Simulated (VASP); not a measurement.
Wanted: the native input for a VASP 6.6.1 run.

```yaml
Task: single point
Functional: PBE
Potentials_or_basis: VASP PAW PBE potentials, release 64 (Ti_sv, C)
Cutoff: 600 eV
k_mesh: 10 × 10 × 10
Occupations: fermi-dirac, width 0.02 eV
Spin: no spin polarisation
Dipole_correction: no
Further_INCAR_settings: ALGO = Normal; EDIFF = 1e-06; NBANDS = 15
```

The structure of TiC lies in POSCAR:

```
TiC
1.0
    0.0000000000      2.1639035290      2.1639035290
    2.1639035290      0.0000000000      2.1639035290
    2.1639035290      2.1639035290      0.0000000000
Ti C
1 1
Direct
    0.0000000000      0.0000000000      0.0000000000
    0.5000000000      0.5000000000      0.5000000000
```

The input as run:

INCAR

```
SYSTEM = TiC
  ALGO = Normal
  EDIFF = 1E-6
  ENCUT = 600
  GGA = PE
  GGA_COMPAT = .FALSE.
  ISIF = 2
  ISMEAR = -1
  LASPH = .TRUE.
  LCHARG = .FALSE.
  LREAL = .FALSE.
  LWAVE = .FALSE.
  NBANDS = 15
  NELM = 120
  PREC = Accurate
  SIGMA = 0.02
```

KPOINTS

```
k-points
0
G
  10 10 10
  0 0 0
```

Potentials or basis: VASP PAW PBE potentials, release 64 (Ti_sv, C).

Launch:

```console
$ cat potpaw_PBE.64/Ti_sv/POTCAR potpaw_PBE.64/C/POTCAR > POTCAR
$ mpirun -np 1 vasp_std > vasp.out
```

It gave:

```json
{
  "Pressure": "1.0 GPa",
  "Band gap on the k mesh": "zero (bands 8 and 9 overlap by 1.08 eV)"
}
```

Run time: 12 s on 1 thread of Intel Xeon 8481C (shared host), peak memory 0.15 GiB.
